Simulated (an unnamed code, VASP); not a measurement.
One calculation of Mg3ZnS4, two programs

The input INCAR:

```
SYSTEM = Mg3ZnS4
PREC = Accurate ; ENCUT = 520
EDIFF = 1E-6 ; ISMEAR = 0
SIGMA = 0.01 ; LREAL = .False.
LASPH = .True. ; NELM = 80
ALGO = Normal ; ISIF = 2
LWAVE = .False. ; LCHARG = .False.
GGA = PE ; NBANDS = 31
```

KPOINTS

```
regular mesh
0
Gamma
  6 6 6
  0 0 0
```

Contents of POSCAR:

```
Mg3ZnS4
1.0
   -2.7609424233      2.7609424233      5.5131732524
    2.7609424233     -2.7609424233      5.5131732524
    2.7609424233      2.7609424233     -5.5131732524
Mg S Zn
3 4 1
Direct
    0.7500000000      0.2500000000      0.5000000000
    0.5000000000      0.5000000000      0.0000000000
    0.2500000000      0.7500000000      0.5000000000
    0.1207126218      0.6349519402      0.0000000000
    0.8792873782      0.8792873782      0.5142393183
    0.6349519402      0.1207126218      0.0000000000
    0.3650480598      0.3650480598      0.4857606817
    0.0000000000      0.0000000000      0.0000000000
```

Input for the unnamed code:

```yaml
crystal:
  lattice:
    - [-2.7609424233, 2.7609424233, 5.5131732524]
    - [2.7609424233, -2.7609424233, 5.5131732524]
    - [2.7609424233, 2.7609424233, -5.5131732524]
  atoms:
    - { symbol: Mg, position: [0.75, 0.25, 0.5] }
    - { symbol: S, position: [0.1207126218, 0.6349519402, 0.0] }
    - { symbol: Mg, position: [0.5, 0.5, 0.0] }
    - { symbol: S, position: [0.8792873782, 0.8792873782, 0.5142393183] }
    - { symbol: Mg, position: [0.25, 0.75, 0.5] }
    - { symbol: S, position: [0.6349519402, 0.1207126218, 0.0] }
    - { symbol: Zn, position: [0.0, 0.0, 0.0] }
    - { symbol: S, position: [0.3650480598, 0.3650480598, 0.4857606817] }
kpoints:
  mp_grid: { grid: [6, 6, 6] }
hamiltonian:
  xc: pbe
scf:
  occupations: { method: fixed }
  n_extra_bands: 6
output:
  forces: true
  stress: true
  eigenvalues: true
```

Alike in both runs: task single point; functional PBE; k mesh 6 × 6 × 6; no spin polarisation.

```csv
,VASP,unnamed code
version,VASP 6.6.1,unnamed code
potentials or method,"VASP PAW PBE potentials, release 64 (Mg, S, Zn)","plane waves, PAW"
plane-wave cutoff (eV),520,420
occupations,"gaussian, width 0.01 eV",fixed
valence electrons in the cell,42,66
```

```tsv
	VASP	unnamed code	unnamed code less VASP
gap on the k mesh at the Fermi level (eV)	3.28	3.28	+0.003
pressure (GPa)	4.1	4.1	+0.07
rms of the force components (eV/Å)	0.015	0.006	-0.0093
```

VASP's potentials hold 42 valence electrons a cell and the unnamed code's 66, so a difference there can come from the potentials and not from the codes.

Cost of the runs:

- unnamed code: 8.3 s of wall time on 2 threads of an Arm Neoverse V2, started by `dft run input.yaml --threads 2 --pin off --max-ram 3686MiB --backend cpu --events-out ev --progress --plain --runs-dir out`.

Each time is that of a single run on a host shared with other jobs, which can slow it. A run may also have computed things that aren't shown. The unnamed code was a development build. These times show the scale of the cost.
